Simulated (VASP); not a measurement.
A run of VASP 6.6.1:

The input POSCAR:

```
Yb
1.0
    0.0000000000      2.6096620394      2.6096620394
    2.6096620394      0.0000000000      2.6096620394
    2.6096620394      2.6096620394      0.0000000000
Yb
1
Direct
    0.0000000000      0.0000000000      0.0000000000
```

INCAR.step1

```
SYSTEM = Yb
PREC = Accurate ; ENCUT = 520
ISMEAR = 0 ; SIGMA = 0.6
LREAL = .FALSE. ; LASPH = .TRUE.
NELM = 80 ; NBANDS = 18
GGA = PE ; ALGO = Normal
EDIFF = 1E-4 ; LWAVE = .TRUE.
LCHARG = .FALSE.
```

INCAR.step2

```
SYSTEM = Yb
PREC = Accurate ; ENCUT = 520
EDIFF = 1E-6 ; ISMEAR = 0
SIGMA = 0.6 ; LREAL = .FALSE.
LASPH = .TRUE. ; NELM = 80
ALGO = Normal ; ISIF = 2
LWAVE = .FALSE. ; LCHARG = .FALSE.
METAGGA = R2SCAN ; LMIXTAU = .TRUE.
NBANDS = 18 ; ISTART = 1
```

Contents of KPOINTS:

```
regular mesh
0
G
  10 10 10
  0 0 0
```

Potentials or basis: VASP PAW PBE potentials, release 64 (Yb).

Command:

```console
$ cat potpaw_PBE.64/Yb/POTCAR > POTCAR
$ cp INCAR.step1 INCAR
$ mpirun -np 1 vasp_std > vasp.out
$ cp INCAR.step2 INCAR
$ mpirun -np 1 vasp_std > vasp.out
```

Hardware: 1 thread of Intel(R) Xeon(R) 6975P-C (Granite Rapids), on a shared host.

Q: How long does it take, and how much memory?

A: Run time: 86 s on 1 thread of Intel(R) Xeon(R) 6975P-C (Granite Rapids), on a shared host, peak memory 0.19 GiB. Counts: k points 47.
